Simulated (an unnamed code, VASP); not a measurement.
## Two plane-wave programs on Al3InAs4

The input INCAR:

```
ALGO = Normal
EDIFF = 1E-6
EDIFFG = -0.04
ENCUT = 600
GGA = PE
IBRION = 2
ISIF = 3
ISMEAR = 0
LASPH = True
LCHARG = False
LREAL = False
LWAVE = False
NELM = 100
NSW = 90
PREC = Accurate
SIGMA = 0.1
```

Contents of KPOINTS:

```
k-points
0
Gamma
  4 4 4
```

POSCAR

```
Al3InAs4
1.0
    3.9005255000      0.0000000000      0.0000000000
    0.0000000000      3.9005255000      5.5161760600
    0.0000000000     -3.9005255000      5.5161760600
Al In As
3 1 4
Direct
    0.0000000000      0.0000000000      0.0000000000
    0.5000000000      0.5000000000      0.0000000000
    0.5000000000      0.0000000000      0.5000000000
    0.0000000000      0.5000000000      0.5000000000
    0.0000000000      0.8750000000      0.3750000000
    0.5000000000      0.3750000000      0.3750000000
    0.0000000000      0.3750000000      0.8750000000
    0.5000000000      0.8750000000      0.8750000000
```

Input for the unnamed code:

```yaml
crystal:
  lattice:
    - [3.9005255, 0.0, 0.0]
    - [0.0, 3.9005255, 5.51617606]
    - [0.0, -3.9005255, 5.51617606]
  atoms:
    - { symbol: Al, position: [0.0, 0.0, 0.0] }
    - { symbol: Al, position: [0.5, 0.5, 0.0] }
    - { symbol: Al, position: [0.5, 0.0, 0.5] }
    - { symbol: In, position: [0.0, 0.5, 0.5] }
    - { symbol: As, position: [0.0, 0.875, 0.375] }
    - { symbol: As, position: [0.5, 0.375, 0.375] }
    - { symbol: As, position: [0.0, 0.375, 0.875] }
    - { symbol: As, position: [0.5, 0.875, 0.875] }
basis:
  ecutwfc: 420
kpoints:
  mp_grid: { grid: [4, 4, 4] }
hamiltonian:
  xc: pbe
scf:
  occupations: { method: gaussian, width: 0.1 }
  lower_state_search: "off"
output:
  forces: true
  stress: true
  eigenvalues: true
relax:
  adjacent_minimum: "off"
  f_tol: 0.04
  max_steps: 70
  cell: { stress_tol: 0.4 }
```

Alike in both runs: task relaxation of cell and atoms; functional PBE; k mesh 4 × 4 × 4; occupations gaussian, width 0.1 eV; no spin polarisation.

|  | VASP | unnamed code |
| --- | --- | --- |
| version | VASP 6.6.1 | unnamed code |
| potentials or method | VASP PAW PBE potentials, release 64 (Al, In_d, As) | scalar-relativistic, plane waves, PAW |
| plane-wave cutoff (eV) | 600 | 420 |
| valence electrons in the cell | 42 | 82 |

|  | VASP | unnamed code | unnamed code less VASP |
| --- | --- | --- | --- |
| gap on the k mesh at the Fermi level, each at its own relaxed structure (eV) | 0.97 | 1.01 | +0.035 |
| relaxed volume (Å³/atom) | 24.99 | 24.84 | -0.155 |
| relaxed length of the cell vector where the two differ most in proportion (Å) | 7.144 | 7.126 | -0.0183 |

VASP's potentials hold 42 valence electrons a cell and the unnamed code's 82, so a difference there can come from the potentials and not from the codes.

Noted on VASP's run: the volume moved by over 15 %.

How long it took:

- unnamed code: 160 s of wall time on 1 thread of an Intel Xeon at 2.5 GHz (Skylake/Cascade Lake), started by `dft run input.yaml --threads 1 --pin off --max-ram 2560MiB --backend cpu --events-out ev --progress --plain --runs-dir out`.

Each time is that of a single run on a shared host, so it is rough. The unnamed code's time covers its whole relaxation, of 5 steps. The unnamed code was a development build.
